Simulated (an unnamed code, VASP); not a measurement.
## AlN in VASP and in the unnamed code

```
Al N
1.0
     0.00000    2.18488    2.27227
     2.18488    0.00000    2.27227
     2.18488    2.18488    0.00000
Al N
1 1
Cartesian
  0.0000 0.0000 0.0000
  1.0924 1.0924 1.1361
```

Change from the starting cell: uniaxial_z strain +4.0%.

Alike in both runs: task single point; functional HSE06; k mesh 8 × 8 × 8; no spin polarisation.

|  | VASP | unnamed code |
| --- | --- | --- |
| version | VASP 6.6.1 | unnamed code |
| potentials or method | VASP PAW PBE potentials, release 64 (Al, N) | plane waves, PAW |
| plane-wave cutoff (eV) | 520 | 420 |
| occupations | gaussian, width 0.01 eV | fixed |
| valence electrons in the cell | 8 | 8 |

The unnamed code gave:

| Quantity | Value |
| --- | --- |
| gap on the k mesh at the Fermi level (eV) | 4.40 |
| pressure (GPa) | -8.4 |
| traceless stress, the component that is largest in VASP (GPa) | -4.29 |

Q: Estimate VASP's values.

A: gap on the k mesh at the Fermi level (eV): 4.40; pressure (GPa): -8.6; traceless stress, the component that is largest in VASP (GPa): -4.32.

The unnamed code's warnings: stress exchange threshold loose, stress scf threshold loose.

Time and hardware:

|  | VASP | unnamed code |
| --- | --- | --- |
| wall time | not given | 43 s |
| run on | 1 core | 2 threads |
| processor | AMD EPYC 9R45 (Zen 5) | AMD EPYC 7R13 (Zen 3) |
| GPUs | none | 1 NVIDIA H100 GPU |
| launch command | `mpirun -np 1 vasp_std > vasp.out` | not recorded |

Each run was timed once on a shared host, so it is rough. A run may also have computed things that aren't shown. The unnamed code was a development build.
